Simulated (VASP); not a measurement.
# WS2 (R3m) in VASP: notebook

WS2 is run at these levels: PBEsol; tasks: relaxation of cell and atoms, single point.

Everything below comes from runs of VASP 6.6.1. Logs are shortened: lines on timing, memory, paths and dates and some standing lists are left out, and cuts for length are marked.

## Step 1: The cell of the first run

Symmetry: R3m, No. 160, trigonal system. The conventional cell has a = 3.158 Å, b = 3.158 Å, c = 18.490 Å, α = 90.00°, β = 90.00°, γ = 120.00°. Within 3.2 Å of W (site symmetry 3m) lie 6 S at 2.39 to 2.42 Å and 6 W at 3.16 Å. Within 3.2 Å of S (site symmetry 3m) lie 3 W at 2.39 Å and 7 S at 3.13 to 3.16 Å. Within 3.2 Å of S (site symmetry 3m) lie 3 W at 2.42 Å and 7 S at 3.13 to 3.16 Å.

## Step 2: Relaxation of cell and atoms, PBEsol

Contents of INCAR:

```
SYSTEM = WS2
  ALGO = Normal
  EDIFF = 1E-6
  EDIFFG = -0.005
  ENCUT = 600
  GGA = PS
  IBRION = 2
  ISIF = 3
  ISMEAR = 0
  LASPH = .True.
  LCHARG = .False.
  LREAL = .False.
  LWAVE = .False.
  NELM = 80
  NSW = 100
  PREC = Accurate
  SIGMA = 0.02
```

Contents of KPOINTS:

```
k-points
0
Gamma
  12 12 12
  0 0 0
```

Contents of POSCAR:

```
WS2
1.0
    1.5790003843      0.9116362969      6.1633300000
   -1.5790003843      0.9116362969      6.1633300000
    0.0000000000     -1.8232725938      6.1633300000
W S
1 2
Direct
    0.0000000000      0.0000000000      0.0000000000
    0.7503000000      0.7503000000      0.7503000000
    0.5810000000      0.5810000000      0.5810000000
```

Potentials or basis: VASP PAW PBE potentials, release 64 (W_sv, S).

Started as:

```sh
> cat potpaw_PBE.64/W_sv/POTCAR potpaw_PBE.64/S/POTCAR > POTCAR
> mpirun -np 1 vasp_std > vasp.out
```

OUTCAR:

```text
SYSTEM = WS2
   EDIFF = 1E-6
   EDIFFG = -0.005
   ENCUT = 600
   GGA = PS
   IBRION = 2
   ISIF = 3
   ISMEAR = 0
   LASPH = .True.
   LREAL = .False.
   NELM = 80
   NSW = 100
   PREC = Accurate

 ion  position               nearest neighbor table
   1  0.000  0.000  0.000-   2 2.39   2 2.39   2 2.39   3 2.42   3 2.42   3 2.42
   2  0.750  0.750  0.750-   1 2.39   1 2.39   1 2.39
   3  0.581  0.581  0.581-   1 2.42   1 2.42   1 2.42

  LATTYP: Found a trigonal (rhomboedric) cell.
 ALAT       =     6.4273602389
 COS(alpha) =     0.8792939096

  Lattice vectors:

 A1 = (   1.5790003843,   0.9116362969,   6.1633300000)
 A2 = (  -1.5790003843,   0.9116362969,   6.1633300000)
 A3 = (   0.0000000000,  -1.8232725938,   6.1633300000)

Analysis of symmetry for initial positions (statically):
=====================================================================
 Subroutine PRICEL returns:
 Original cell was already a primitive cell.

 Routine SETGRP: Setting up the symmetry group for a
 trigonal (rhombohedral) supercell.

 Subroutine GETGRP returns: Found  6 space group operations
 (whereof  6 operations were pure point group operations)
 out of a pool of 12 trial point group operations.

The static configuration has the point symmetry C_3v.

Analysis of symmetry for dynamics (positions and initial velocities):
=====================================================================
 Subroutine PRICEL returns:
 Original cell was already a primitive cell.

 Routine SETGRP: Setting up the symmetry group for a
 trigonal (rhombohedral) supercell.

 Subroutine GETGRP returns: Found  6 space group operations
 (whereof  6 operations were pure point group operations)
 out of a pool of 12 trial point group operations.

The dynamic configuration has the point symmetry C_3v.

 Subroutine INISYM returns: Found  6 space group operations
 (whereof  6 operations are pure point group operations),
 and found     1 'primitive' translations

----------------------------------------------------------------------------------------

                                     Primitive cell

  volume of cell :      53.2317

  direct lattice vectors                    reciprocal lattice vectors
     1.579000384  0.911636297  6.163330000     0.316656034  0.182821447  0.054083318
    -1.579000384  0.911636297  6.163330000    -0.316656034  0.182821447  0.054083318
     0.000000000 -1.823272594  6.163330000     0.000000000 -0.365642893  0.054083318

  length of vectors
     6.427360239  6.427360239  6.427360239     0.369621064  0.369621064  0.369621064

  position of ions in fractional coordinates (direct lattice)
     0.000000000  0.000000000  0.000000000
     0.750300000  0.750300000  0.750300000
     0.581000000  0.581000000  0.581000000

  ion indices of the primitive-cell ions
   primitive index   ion index
                 1           1
                 2           2
                 3           3

----------------------------------------------------------------------------------------

 KPOINTS: k-points

Automatic generation of k-mesh.
 Grid dimensions read from file:
 generate k-points for:   12   12   12

 Generating k-lattice:

  Cartesian coordinates                     Fractional coordinates (reciprocal lattice)
     0.026388003  0.015235121  0.004506943     0.083333333  0.000000000  0.000000000
    -0.026388003  0.015235121  0.004506943     0.000000000  0.083333333  0.000000000
     0.000000000 -0.030470241  0.004506943     0.000000000  0.000000000  0.083333333

  Length of vectors
     0.030801755  0.030801755  0.030801755

  Shift w.r.t. Gamma in fractional coordinates (k-lattice)
     0.000000000  0.000000000  0.000000000

 Subroutine IBZKPT returns following result:
 ===========================================

 Found    189 irreducible k-points:

 Following reciprocal coordinates:
            Coordinates               Weight
  0.000000  0.000000  0.000000      1.000000
  0.083333  0.000000  0.000000      6.000000
  0.166667  0.000000  0.000000      6.000000
  0.250000  0.000000  0.000000      6.000000
  0.333333  0.000000  0.000000      6.000000
  0.416667  0.000000  0.000000      6.000000
[... 16 lines left out ...]
  0.500000  0.166667  0.000000     12.000000
 -0.416667  0.166667  0.000000     12.000000
 [... further k-points ...]
   k-points           NKPTS =    189   k-points in BZ     NKDIM =    189   number of bands    NBANDS=     17
   number of dos      NEDOS =    301   number of ions     NIONS =      3
   total plane-waves  NPLWV = 157464
   dimension x,y,z NGX =    54 NGY =   54 NGZ =   54
   dimension x,y,z NGXF=   108 NGYF=  108 NGZF=  108
   ions per type =               1   2
   NGX,Y,Z   is equivalent  to a cutoff of  13.97, 13.97, 13.97 a.u.
   NGXF,Y,Z  is equivalent  to a cutoff of  27.93, 27.93, 27.93 a.u.
 SYSTEM =  WS2
   PREC   = accura    normal or accurate (medium, high low for compatibility)
   ISTART =      0    job   : 0-new  1-cont  2-samecut
   ICHARG =      2    charge: 1-file 2-atom 10-const
   ISPIN  =      1    spin polarized calculation?
   LNONCOLLINEAR =      F non collinear calculations
   LSORBIT =      F    spin-orbit coupling
   LASPH  =      T    aspherical Exc in radial PAW
   ENCUT  =  600.0 eV  44.10 Ry    6.64 a.u.  12.84 12.84 12.84*2*pi/ulx,y,z
   NELM   =     80;   NELMIN=  2; NELMDL= -5     # of ELM steps
   EDIFF  = 0.1E-05   stopping-criterion for ELM
   LREAL  =      F    real-space projection
   EDIFFG = -.5E-02   stopping-criterion for IOM
   NSW    =    100    number of steps for IOM
   IBRION =      2    ionic relax: 0-MD 1-quasi-New 2-CG
   NFREE  =      1    steps in history (QN), initial steepest desc. (CG)
   ISIF   =      3    stress and relaxation
   ISYM   =      2    0-nonsym 1-usesym 2-fastsym
   POTIM  = 0.5000    time-step for ionic-motion
   TEBEG  =    0.0;   TEEND  =   0.0 temperature during run
   PSTRESS=    0.0 pullay stress
   NELECT =      26.0000    total number of electrons
   NUPDOWN=      -1.0000    fix difference up-down
   EMIN   =  10.00;   EMAX   =-10.00  energy-range for DOS
   EFERMI =   0.00;   METHOD = LEGACY
   ISMEAR =     0;   SIGMA  =   0.02  broadening in eV -4-tet -1-fermi 0-gaus
   EFERMI_NEDOS =   21; number of points for ismear=-14 and -15
   IALGO  =     38    algorithm
   IMIX   =      4    mixing-type and parameters
     AMIX     =   0.40;   BMIX     =  1.00
     AMIX_MAG =   1.60;   BMIX_MAG =  1.00
  volume/ion in A,a.u.               =      17.74       119.74
  Fermi-wavevector in a.u.,A,eV,Ry     =   1.289266  2.436359 22.615688  1.662206
  Thomas-Fermi vector in A             =   2.421169
   LORBIT       =      0    0 simple, 1 ext, 2 COOP (PROOUT), +10 PAW based schemes
   GGA     = PS    functional components
   LHFCALC =     F    Hartree Fock is set to
   AEXX    =    0.0000 exact exchange contribution
   IVDW    =     0    specifies the selected vdW correction
   LEPSILON=     F    determine dielectric tensor
   LRPA    =     F    only Hartree local field effects (RPA)
 conjugate gradient relaxation of ions
 non-spin polarized calculation
 Gauss-broadening in eV      SIGMA  =   0.02
  energy-cutoff  :      600.00
  volume of cell :       53.23
 maximum number of plane-waves:      1800
 NGX is ok and might be reduce to    54
   NGX = 25   NGY = 25   NGZ = 25

--------------------------------------- Ionic step        1  -------------------------------------------

 number of electron      25.9999999 magnetization

 Free energy of the ion-electron system (eV)
  ---------------------------------------------------
  ext. energy  EPLUGINS =         0.00000000
  ---------------------------------------------------
  free energy    TOTEN  =       -25.26418273 eV

  energy without entropy =      -25.26418273  energy(sigma->0) =      -25.26418273

------------------------ aborting loop because EDIFF is reached ----------------------------------------

  FORCE on cell =-STRESS in cart. coord.  units (eV):
  Direction    XX          YY          ZZ          XY          YZ          ZX
  --------------------------------------------------------------------------------------
  -------------------------------------------------------------------------------------
  Total       -0.2743770     -0.2743770      0.0834583      0.0000000      0.0000000      0.0000000
  in kB       -8.2582465     -8.2582465      2.5119409      0.0000000      0.0000000      0.0000000
  external PRESSURE =      -4.6681840 kB  Pullay stress =       0.0000000 kB
[... 92 lines left out ...]
  FREE ENERGIE OF THE ION-ELECTRON SYSTEM (eV)
  ---------------------------------------------------
  free  energy   TOTEN  =       -25.2705200693 eV

  energy  without entropy=      -25.2705200693  energy(sigma->0) =      -25.27052007

[... ionic steps 4 to 14 ...]

--------------------------------------- Ionic step       15  -------------------------------------------

 number of electron      26.0000000 magnetization

------------------------ aborting loop because EDIFF is reached ----------------------------------------

  FORCE on cell =-STRESS in cart. coord.  units (eV):
  Direction    XX          YY          ZZ          XY          YZ          ZX
  --------------------------------------------------------------------------------------
  -------------------------------------------------------------------------------------
  Total        0.0119105      0.0119105      0.0073527      0.0000000      0.0000000      0.0000000
  in kB        0.3494462      0.3494462      0.2157238      0.0000000      0.0000000      0.0000000
  external PRESSURE =       0.3048720 kB  Pullay stress =       0.0000000 kB
[... 59 lines left out ...]
  energy  without entropy=      -25.2742279999  energy(sigma->0) =      -25.27422800

--------------------------------------- Ionic step       17  -------------------------------------------

 number of electron      26.0000000 magnetization

 Free energy of the ion-electron system (eV)
  ---------------------------------------------------
  ext. energy  EPLUGINS =         0.00000000
  ---------------------------------------------------
  free energy    TOTEN  =       -25.27423054 eV

  energy without entropy =      -25.27423054  energy(sigma->0) =      -25.27423054

 E-fermi :   7.1041     XC(G=0): -10.9153

 val. band max:        6.9278565315   @ k =   0.5000   0.5000   0.5000
 cond. band min:       8.0840189867   @ k =  -0.1667   0.1667   0.0000
 fundamental gap:      1.1561624552
 Fermi energy:         7.1040944458

 k-point     1 :       0.0000    0.0000    0.0000
  band No.  band energies     occupation
      1     -67.5010      2.00000
      2     -31.7782      2.00000
      3     -31.5852      2.00000
      4     -31.5852      2.00000
      5      -8.5612      2.00000
      6      -6.6492      2.00000
[... 9 lines left out ...]
     16       9.6055      0.00000
     17       9.6055      0.00000
[... 443 lines left out ...]
      1     -67.4801      2.00000
      2     -31.9302      2.00000
      3     -31.7329      2.00000
      4     -31.7037      2.00000
      5      -6.0900      2.00000
      6      -5.8902      2.00000
[... 9 lines left out ...]
     16      10.1537      0.00000
     17      11.3704      0.00000

 [... further k-points ...]
[... 5 lines left out ...]
  --------------------------------------------------------------------------------------
  -------------------------------------------------------------------------------------
  Total       -0.0118410     -0.0118410     -0.0049230      0.0000000     -0.0000000      0.0000000
  in kB       -0.3473283     -0.3473283     -0.1444034      0.0000000     -0.0000000      0.0000000
  external PRESSURE =      -0.2796867 kB  Pullay stress =       0.0000000 kB
[... 18 lines left out ...]
  FREE ENERGIE OF THE ION-ELECTRON SYSTEM (eV)
  ---------------------------------------------------
  free  energy   TOTEN  =       -25.2742305390 eV

  energy  without entropy=      -25.2742305390  energy(sigma->0) =      -25.27423054

 reached required accuracy - stopping structural energy minimisation
```

It took 50 min on 1 thread of Intel Xeon 6975P-C (Granite Rapids), shared host; peak memory 0.57 GiB.

Results:

```yaml
Free_energy: -25.2742 eV
Relaxed_volume: 18.21 Å³/atom
Relaxed_cell: a = 6.617 Å, b = 6.617 Å, c = 6.617 Å, α = 27.52°, β = 27.52°, γ = 27.52°
Space_group_after_relaxing_to_0.1_Å: R3m (No. 160)
Energy_gained_by_relaxing: 3.3 meV/atom
Ionic_steps: 17
Pressure_after_relaxing: 0.0 GPa
Band_gap_on_the_k_mesh: 1.16 eV (least direct gap 1.93 eV)
```

Step by step:
```tsv
step	energy change (eV)	largest force (eV/Å)	pressure (GPa)	volume (Å³)
1	0.0000	0.6016	-0.47	53.23
2	0.0046	0.8368	1.04	52.83
3	-0.0063	0.0182	0.15	53.06
4	-0.0068	0.0963	-0.16	53.16
5	-0.0068	0.1045	-0.20	53.17
6	-0.0071	0.0803	0.00	53.16
7	-0.0073	0.0605	0.45	53.14
8	-0.0075	0.0584	0.43	53.20
9	-0.0081	0.0567	0.40	53.38
10	-0.0090	0.0502	0.37	53.74
11	-0.0097	0.0543	0.34	54.46
12	-0.0097	0.0913	-0.48	54.76
13	-0.0100	0.0389	-0.12	54.62
14	-0.0100	0.0380	0.13	54.60
15	-0.0100	0.0148	0.03	54.61
16	-0.0100	0.0119	0.00	54.63
17	-0.0100	0.0019	-0.03	54.62
```

Final structure:
```yaml
crystal:
  lattice:
    - [1.57420, 0.90886, 6.36282]
    - [-1.57420, 0.90886, 6.36282]
    - [0.00000, -1.81773, 6.36282]
  atoms:
    - { symbol: W, position: [0.99933, 0.99933, 0.99933] }
    - { symbol: S, position: [0.74810, 0.74810, 0.74810] }
    - { symbol: S, position: [0.58387, 0.58387, 0.58387] }
```

Caveat: the PAW data sets were made with another functional, which shifts forces and pressure a little; spin-orbit coupling is left out, which moves the levels of the heavy elements.

(Part 1 of 2 ends here.)
